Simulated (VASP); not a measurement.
# Pr2B (P-62m) in VASP: relaxation of cell and atoms with PBE

Aim: the relaxation of cell and atoms of Pr2B with PBE.

All numbers are computed with VASP 6.6.1; they aren't measurements. Logs are shortened: lines on timing, memory, paths and dates and some standing lists are left out, and cuts for length are marked.

## (1) The cell of the first run

The structure is hexagonal, space group P-62m (No. 189). Conventional cell: a = 6.048 Å, b = 6.048 Å, c = 5.665 Å, α = 90.00°, β = 90.00°, γ = 120.00°. Within 4.5 Å of Pr (site symmetry m2m) lie 8 Pr at 3.42 to 3.63 Å and 4 B at 3.45 Å. Pr (site symmetry -62m) has 6 B at 3.49 Å and 6 Pr at 3.52 Å within 4.6 Å. Within 4.5 Å of B (site symmetry -6) lie 9 Pr at 3.45 to 3.49 Å and 3 B at 3.49 Å.

The cell was generated, and may not be a known phase.

## (2) Relaxation of cell and atoms, PBE

File INCAR:

```
PREC = Accurate ; ENCUT = 500
EDIFF = 1E-7 ; ISMEAR = 0
SIGMA = 0.2 ; LREAL = False
LASPH = True ; NELM = 200
ALGO = Normal ; ISIF = 3
LWAVE = False ; LCHARG = False
GGA = PE ; IBRION = 2
NSW = 36 ; EDIFFG = -0.08
GGA_COMPAT = False ; NELMIN = 4
LMAXMIX = 6
```

File KPOINTS:

```
Automatic mesh
0
Gamma
  3 3 3
```

File POSCAR:

```
Pr2B
1.0
    6.0476380800      0.0000000000      0.0000000000
   -3.0238190400      5.2374082100      0.0000000000
    0.0000000000      0.0000000000      5.6648288900
Pr B
4 2
Direct
    0.0000000000      0.6531325000      0.5000000000
    0.6531325000      0.0000000000      0.5000000000
    0.3468675000      0.3468675000      0.5000000000
    0.0000000000      0.0000000000      0.0000000000
    0.6666666700      0.3333333300      0.0000000000
    0.3333333300      0.6666666700      0.0000000000
```

Potentials or basis: VASP PAW PBE potentials, release 64 (Pr_3, B), 4f in core.

Started as:

```console
$ cat potpaw_PBE.64/Pr_3/POTCAR potpaw_PBE.64/B/POTCAR > POTCAR
$ mpirun -np 1 vasp_std > vasp.out
```

OUTCAR:

```text
PREC = Accurate
   ENCUT = 500
   EDIFF = 1E-7
   ISMEAR = 0
   LREAL = False
   LASPH = True
   NELM = 200
   ISIF = 3
   GGA = PE
   IBRION = 2
   NSW = 36
   EDIFFG = -0.08
   NELMIN = 4

 ion  position               nearest neighbor table
   1  0.000  0.653  0.500-   2 3.42   2 3.42   3 3.42   3 3.42   4 3.52   4 3.52   3 3.63   2 3.63

   2  0.653  0.000  0.500-   1 3.42   3 3.42   3 3.42   1 3.42   4 3.52   4 3.52   1 3.63   3 3.63

   3  0.347  0.347  0.500-   2 3.42   2 3.42   1 3.42   1 3.42   4 3.52   4 3.52   1 3.63   2 3.63

   4  0.000  0.000  0.000-   1 3.52   3 3.52   1 3.52   3 3.52   2 3.52   2 3.52
   5  0.667  0.333  0.000-
   6  0.333  0.667  0.000-

  LATTYP: Found a hexagonal cell.
 ALAT       =     6.0476380800
 C/A-ratio  =     0.9367010418

  Lattice vectors:

 A1 = (   6.0476380800,   0.0000000000,   0.0000000000)
 A2 = (  -3.0238190400,   5.2374082100,   0.0000000000)
 A3 = (   0.0000000000,   0.0000000000,   5.6648288900)

Analysis of symmetry for initial positions (statically):
=====================================================================
 Subroutine PRICEL returns:
 Original cell was already a primitive cell.

 Routine SETGRP: Setting up the symmetry group for a
 hexagonal supercell.

 Subroutine GETGRP returns: Found 12 space group operations
 (whereof 12 operations were pure point group operations)
 out of a pool of 24 trial point group operations.

The static configuration has the point symmetry D_3h.

Analysis of symmetry for dynamics (positions and initial velocities):
=====================================================================
 Subroutine PRICEL returns:
 Original cell was already a primitive cell.

 Routine SETGRP: Setting up the symmetry group for a
 hexagonal supercell.

 Subroutine GETGRP returns: Found 12 space group operations
 (whereof 12 operations were pure point group operations)
 out of a pool of 24 trial point group operations.

The dynamic configuration has the point symmetry D_3h.

 Subroutine INISYM returns: Found 12 space group operations
 (whereof 12 operations are pure point group operations),
 and found     1 'primitive' translations

----------------------------------------------------------------------------------------

                                     Primitive cell

  volume of cell :     179.4275

  direct lattice vectors                    reciprocal lattice vectors
     6.047638080  0.000000000  0.000000000     0.165353810  0.095467067  0.000000000
    -3.023819040  5.237408210  0.000000000     0.000000000  0.190934134  0.000000000
     0.000000000  0.000000000  5.664828890     0.000000000  0.000000000  0.176527839

  length of vectors
     6.047638080  6.047638080  5.664828890     0.190934134  0.190934134  0.176527839

  position of ions in fractional coordinates (direct lattice)
     0.000000000  0.653132500  0.500000000
     0.653132500  0.000000000  0.500000000
     0.346867500  0.346867500  0.500000000
     0.000000000  0.000000000  0.000000000
     0.666666670  0.333333330  0.000000000
     0.333333330  0.666666670  0.000000000

  ion indices of the primitive-cell ions
   primitive index   ion index
                 1           1
                 2           2
                 3           3
                 4           4
                 5           5
                 6           6

----------------------------------------------------------------------------------------

 KPOINTS: Automatic mesh

Automatic generation of k-mesh.
 Grid dimensions read from file:
 generate k-points for:    3    3    3

 Generating k-lattice:

  Cartesian coordinates                     Fractional coordinates (reciprocal lattice)
     0.055117937  0.031822356  0.000000000     0.333333333  0.000000000  0.000000000
     0.000000000  0.063644711  0.000000000     0.000000000  0.333333333  0.000000000
     0.000000000  0.000000000  0.058842613     0.000000000  0.000000000  0.333333333

  Length of vectors
     0.063644711  0.063644711  0.058842613

  Shift w.r.t. Gamma in fractional coordinates (k-lattice)
     0.000000000  0.000000000  0.000000000

 Subroutine IBZKPT returns following result:
 ===========================================

 Found      6 irreducible k-points:

 Following reciprocal coordinates:
            Coordinates               Weight
  0.000000  0.000000  0.000000      1.000000
  0.333333  0.000000  0.000000      6.000000
  0.333333  0.333333  0.000000      2.000000
  0.000000  0.000000  0.333333      2.000000
  0.333333  0.000000  0.333333     12.000000
  0.333333  0.333333  0.333333      4.000000
   k-points           NKPTS =      6   k-points in BZ     NKDIM =      6   number of bands    NBANDS=     30
   number of dos      NEDOS =    301   number of ions     NIONS =      6
   total plane-waves  NPLWV =  96768
   dimension x,y,z NGX =    48 NGY =   48 NGZ =   42
   dimension x,y,z NGXF=    96 NGYF=   96 NGZF=   84
   ions per type =               4   2
   NGX,Y,Z   is equivalent  to a cutoff of  13.19, 13.19, 12.33 a.u.
   NGXF,Y,Z  is equivalent  to a cutoff of  26.39, 26.39, 24.65 a.u.
 SYSTEM =  unknown system
   PREC   = accura    normal or accurate (medium, high low for compatibility)
   ISTART =      0    job   : 0-new  1-cont  2-samecut
   ICHARG =      2    charge: 1-file 2-atom 10-const
   ISPIN  =      1    spin polarized calculation?
   LNONCOLLINEAR =      F non collinear calculations
   LSORBIT =      F    spin-orbit coupling
   LASPH  =      T    aspherical Exc in radial PAW
   ENCUT  =  500.0 eV  36.75 Ry    6.06 a.u.  11.03 11.03 10.33*2*pi/ulx,y,z
   NELM   =    200;   NELMIN=  4; NELMDL= -5     # of ELM steps
   EDIFF  = 0.1E-06   stopping-criterion for ELM
   LREAL  =      F    real-space projection
   EDIFFG = -.8E-01   stopping-criterion for IOM
   NSW    =     36    number of steps for IOM
   IBRION =      2    ionic relax: 0-MD 1-quasi-New 2-CG
   NFREE  =      1    steps in history (QN), initial steepest desc. (CG)
   ISIF   =      3    stress and relaxation
   ISYM   =      2    0-nonsym 1-usesym 2-fastsym
   POTIM  = 0.5000    time-step for ionic-motion
   TEBEG  =    0.0;   TEEND  =   0.0 temperature during run
   PSTRESS=    0.0 pullay stress
   NELECT =      50.0000    total number of electrons
   NUPDOWN=      -1.0000    fix difference up-down
   EMIN   =  10.00;   EMAX   =-10.00  energy-range for DOS
   EFERMI =   0.00;   METHOD = LEGACY
   ISMEAR =     0;   SIGMA  =   0.20  broadening in eV -4-tet -1-fermi 0-gaus
   EFERMI_NEDOS =   21; number of points for ismear=-14 and -15
   IALGO  =     38    algorithm
   IMIX   =      4    mixing-type and parameters
     AMIX     =   0.40;   BMIX     =  1.00
     AMIX_MAG =   1.60;   BMIX_MAG =  1.00
  volume/ion in A,a.u.               =      29.90       201.81
  Fermi-wavevector in a.u.,A,eV,Ry     =   1.069306  2.020695 15.557097  1.143414
  Thomas-Fermi vector in A             =   2.204981
   LORBIT       =      0    0 simple, 1 ext, 2 COOP (PROOUT), +10 PAW based schemes
   GGA     = PE    functional components
   LHFCALC =     F    Hartree Fock is set to
   AEXX    =    0.0000 exact exchange contribution
   IVDW    =     0    specifies the selected vdW correction
   LEPSILON=     F    determine dielectric tensor
   LRPA    =     F    only Hartree local field effects (RPA)
 conjugate gradient relaxation of ions
 non-spin polarized calculation
 Gauss-broadening in eV      SIGMA  =   0.20
  energy-cutoff  :      500.00
  volume of cell :      179.43
 maximum number of plane-waves:      4575
 NGX is ok and might be reduce to    48
   NGX = 23   NGY = 23   NGZ = 21

--------------------------------------- Ionic step        1  -------------------------------------------

 number of electron      49.9999999 magnetization

 Free energy of the ion-electron system (eV)
  ---------------------------------------------------
  ext. energy  EPLUGINS =         0.00000000
  ---------------------------------------------------
  free energy    TOTEN  =       -26.12293999 eV

  energy without entropy =      -25.92509409  energy(sigma->0) =      -26.02401704

------------------------ aborting loop because EDIFF is reached ----------------------------------------

  FORCE on cell =-STRESS in cart. coord.  units (eV):
  Direction    XX          YY          ZZ          XY          YZ          ZX
  --------------------------------------------------------------------------------------
  -------------------------------------------------------------------------------------
  Total       -5.0235458     -5.0235458    -10.6642592      0.0000000      0.0000000      0.0000000
  in kB      -44.8571770    -44.8571770    -95.2252809      0.0000000      0.0000000      0.0000000
  external PRESSURE =     -61.6465450 kB  Pullay stress =       0.0000000 kB
[... 101 lines left out ...]
  FREE ENERGIE OF THE ION-ELECTRON SYSTEM (eV)
  ---------------------------------------------------
  free  energy   TOTEN  =       -27.5180234917 eV

  energy  without entropy=      -27.3534535288  energy(sigma->0) =      -27.43573851

 E-fermi :   4.3593     XC(G=0): -10.6326

 val. band max:        4.3004191537   @ k =   0.3333   0.3333   0.3333
 cond. band min:       4.3883925617   @ k =   0.3333   0.3333   0.3333
 fundamental gap:      0.0879734079
 Fermi energy:         4.3592986676

 k-point     1 :       0.0000    0.0000    0.0000
  band No.  band energies     occupation
      1     -31.9583      2.00000
      2     -31.2561      2.00000
      3     -30.9915      2.00000
      4     -30.9915      2.00000
      5     -14.5434      2.00000
      6     -14.5434      2.00000
[... 187 lines left out ...]
     29       6.1368      0.00000
     30       6.1368      0.00000

 E-fermi :   2.3115     XC(G=0):  -8.9293

 val. band max:        2.1695823831   @ k =   0.3333   0.3333   0.0000
 cond. band min:       2.3673982904   @ k =   0.3333   0.0000   0.0000
 fundamental gap:      0.1978159074
 Fermi energy:         2.3114707791

 k-point     1 :       0.0000    0.0000    0.0000
  band No.  band energies     occupation
      1     -34.7837      2.00000
      2     -34.0475      2.00000
      3     -34.0241      2.00000
      4     -34.0241      2.00000
      5     -16.7224      2.00000
      6     -16.7224      2.00000
[... 187 lines left out ...]
     29       3.3568      0.00000
     30       3.8926      0.00000

[... ionic steps 4 to 21 ...]

--------------------------------------- Ionic step       22  -------------------------------------------

 number of electron      49.9999999 magnetization

------------------------ aborting loop because EDIFF is reached ----------------------------------------

  FORCE on cell =-STRESS in cart. coord.  units (eV):
  Direction    XX          YY          ZZ          XY          YZ          ZX
  --------------------------------------------------------------------------------------
  -------------------------------------------------------------------------------------
  Total       -0.0067955     -0.0067955      0.7817677      0.0000000      0.0000000      0.0000000
  in kB       -0.0683444     -0.0683444      7.8625196      0.0000000      0.0000000      0.0000000
  external PRESSURE =       2.5752770 kB  Pullay stress =       0.0000000 kB
[... 65 lines left out ...]
  energy  without entropy=      -30.9471715537  energy(sigma->0) =      -31.02189393

--------------------------------------- Ionic step       24  -------------------------------------------

 number of electron      49.9999999 magnetization

 Free energy of the ion-electron system (eV)
  ---------------------------------------------------
  ext. energy  EPLUGINS =         0.00000000
  ---------------------------------------------------
  free energy    TOTEN  =       -31.09982701 eV

  energy without entropy =      -30.95386290  energy(sigma->0) =      -31.02684496

 E-fermi :   3.4467     XC(G=0):  -9.8047

 val. band max:        3.4276334399   @ k =   0.3333   0.0000   0.3333
 cond. band min:       3.4594075980   @ k =   0.3333   0.0000   0.3333
 fundamental gap:      0.0317741581
 Fermi energy:         3.4467059504

 k-point     1 :       0.0000    0.0000    0.0000
  band No.  band energies     occupation
      1     -33.3149      2.00000
      2     -32.3342      2.00000
      3     -32.2026      2.00000
      4     -32.2026      2.00000
      5     -15.3698      2.00000
      6     -15.3698      2.00000
[... 220 lines left out ...]
  FREE ENERGIE OF THE ION-ELECTRON SYSTEM (eV)
  ---------------------------------------------------
  free  energy   TOTEN  =       -31.0998270110 eV

  energy  without entropy=      -30.9538629046  energy(sigma->0) =      -31.02684496

 reached required accuracy - stopping structural energy minimisation
```

It took 15 min on 1 thread of Intel Xeon Platinum 8488C (Sapphire Rapids), shared host; peak memory 0.35 GiB.

Results:

```yaml
Free_energy: -31.0998 eV
Relaxed_volume: 26.60 Å³/atom
Relaxed_cell: a = 7.026 Å, b = 7.026 Å, c = 3.734 Å, α = 90.00°, β = 90.00°, γ = 120.00°
Space_group_after_relaxing_to_0.1_Å: P6/mmm (No. 191)
Energy_gained_by_relaxing: 829.5 meV/atom
Ionic_steps: 24
Pressure_after_relaxing: 0.1 GPa
Largest_force_after_relaxing: 0.028 eV/Å
Band_gap_on_the_k_mesh: zero (bands 25 and 26 overlap by 0.81 eV)
```

Forces on the atoms (eV/Å):
```
Pr   0.014 -0.025  0.000
Pr  -0.028  0.000  0.000
Pr   0.014  0.025  0.000
Pr   0.000  0.000  0.000
B    0.000  0.000  0.000
B    0.000  0.000  0.000
```

The path:
```
step  energy change (eV)  largest force (eV/Å)  pressure (GPa)  volume (Å³)
   1              0.0000                0.9935           -6.16       179.43
   2             -1.1496                1.5087           -1.51       151.06
   3             -1.3951                1.6099            3.35       136.78
   4             -2.1661                0.9972            6.59       130.70
   5             -2.3730                0.7070           12.02       125.01
   6             -3.1118                0.7826            7.59       133.34
   7             -4.3114                0.8421           -0.30       155.34
   8             -3.6023                0.2528           -6.82       198.26
   9             -4.5758                0.7088           -2.53       166.18
  10             -4.5730                0.7149           -2.37       165.34
  11             -4.6992                0.5916           -1.67       164.45
  12             -4.7671                0.4285           -0.88       163.24
  13             -4.8273                0.3772           -0.03       160.21
  14             -4.8563                0.2628            2.34       152.57
  15             -4.8667                0.3109            1.44       155.32
  16             -4.9075                0.2615            0.41       157.82
  17             -4.9121                0.2349           -0.03       158.99
  18             -4.9269                0.2098           -0.14       159.51
  19             -4.9565                0.1366           -0.47       161.05
  20             -4.9530                0.0024           -1.10       164.11
  21             -4.9649                0.0710           -0.76       162.47
  22             -4.9735                0.0338            0.26       159.30
  23             -4.9737                0.0385            0.12       159.73
  24             -4.9769                0.0284            0.09       159.63
```

Final structure:
```yaml
crystal:
  lattice:
    - [7.02552, 0.00000, 0.00000]
    - [-3.51276, 6.08428, 0.00000]
    - [0.00000, 0.00000, 3.73435]
  atoms:
    - { symbol: Pr, position: [0.00000, 0.50316, 0.50000] }
    - { symbol: Pr, position: [0.50316, 0.00000, 0.50000] }
    - { symbol: Pr, position: [0.49684, 0.49684, 0.50000] }
    - { symbol: Pr, position: [0.00000, 0.00000, 0.00000] }
    - { symbol: B, position: [0.66667, 0.33333, 0.00000] }
    - { symbol: B, position: [0.33333, 0.66667, 0.00000] }
```

Caveat: the k points lie up to 0.56 Å⁻¹ apart in the final cell, too coarse for converged energies and pressures of a metal; a cell axis changed by over 15 % at a fixed basis, so the end point is rough; spin-orbit coupling is left out, which moves the levels of the heavy elements; the 4f electrons are frozen in the core, so they carry no moment and show no levels. Spin polarisation is off, so any magnetic state and its effect on volume and gap are missing.

The gap in the log of VASP goes by the Fermi energy; the results here count the filled bands.